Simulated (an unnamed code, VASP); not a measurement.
## Ni: VASP beside the unnamed code

```
Ni
1.0
    -1.40192    1.40192    1.40192
     1.40192   -1.40192    1.40192
     1.40192    1.40192   -1.40192
Ni
1
Direct
  0.00000 0.00000 0.00000
```

Alike in both runs: task single point; functional PBE0; k mesh 8 × 8 × 8; occupations fermi-dirac, width 0.05 eV; collinear spin.

```csv
,VASP,unnamed code
version,VASP 6.6.1,unnamed code
potentials or method,"VASP PAW PBE potentials, release 64 (Ni)",unnamed-code PAW
plane-wave cutoff (eV),520,420
valence electrons in the cell,10,18
```

|  | VASP | unnamed code | unnamed code less VASP |
| --- | --- | --- | --- |
| gap on the k mesh at the Fermi level (eV) | none | none | - |
| pressure (GPa) | -4.0 | -4.2 | -0.25 |
| net moment per atom (μB) | 0.63 | 0.63 | -0.001 |
| size of the moment on the site where the two differ most (μB) | 0.67 | 0.75 | +0.085 |

Site moments also hang on the region over which each program counts them. A gap of «none» marks a metal or a gap that the smearing closes. With one functional, cell and mesh, what is left measures potentials, basis and numerics. VASP's potentials hold 10 valence electrons a cell and the unnamed code's 18, so a difference there can come from the potentials and not from the codes.

The k mesh is coarse, so the values compare programs but aren't converged. Noted on the unnamed code's run: the magnetic or orbital state may not be the lowest.

Time and hardware:

- unnamed code: 34 s of wall time on 1 NVIDIA H100 GPU, with 2 threads of an AMD EPYC 7R13 (Zen 3).

Each run was timed once on a host shared with other jobs, which can slow it. A time includes anything else that the run computed. The unnamed code was a development build.
